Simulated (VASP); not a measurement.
**O: single point with LDA**

Crystal: O.

```
O
1.0
     0.00000    1.42323    1.42323
     1.42323    0.00000    1.42323
     1.42323    1.42323    0.00000
O
1
Cartesian
  0.0000 0.0000 0.0000
```

```
Program                : VASP 6.6.1
Task                   : single point
Functional             : LDA
Potentials or basis    : VASP PAW LDA potentials, release 64 (O)
Cutoff                 : 600 eV
k mesh                 : 18 × 18 × 18
Occupations            : fermi-dirac, width 0.08 eV
Spin                   : collinear spin, ferromagnetic start
Starting moments       : [0.2] μB
Dipole correction      : no
Further INCAR settings : ALGO = Normal; EDIFF = 1e-06; NBANDS = 13
```

```yaml
Pressure: 72.7 GPa
Band_gap_on_the_k_mesh: zero (filled and empty bands overlap)
Net_moment: 0.00 μB per cell
Valence_electrons_inside_the_program's_atomic_spheres: O 4.66
```

Levels at points of the mesh, in eV from the Fermi level:
Spin up:
```tsv
k point	band 1	band 2	band 3	band 4	band 5	band 6	band 7	band 8
(0.00, 0.00, 0.00)	-25.16	2.93	2.93	2.93	25.16	38.62	38.62	38.62
(0.50, 0.00, 0.00)	-17.79	-10.29	1.69	1.69	25.51	30.04	35.59	35.59
(0.50, 0.50, 0.00)	-15.14	-8.66	-1.18	-1.18	17.72	22.70	36.26	47.45
```
Spin down:
| k point | band 1 | band 2 | band 3 | band 4 | band 5 | band 6 | band 7 | band 8 |
| --- | --- | --- | --- | --- | --- | --- | --- | --- |
| (0.00, 0.00, 0.00) | -25.16 | 2.93 | 2.93 | 2.93 | 25.16 | 38.62 | 38.62 | 38.62 |
| (0.50, 0.00, 0.00) | -17.79 | -10.29 | 1.69 | 1.69 | 25.51 | 30.04 | 35.59 | 35.59 |
| (0.50, 0.50, 0.00) | -15.14 | -8.66 | -1.18 | -1.18 | 17.72 | 22.70 | 36.26 | 47.45 |

It took 11 s on 1 thread of Intel Xeon 8481C, with other jobs on the host, peak memory 0.13 GiB.

Caveat: the cell stands under pressure.
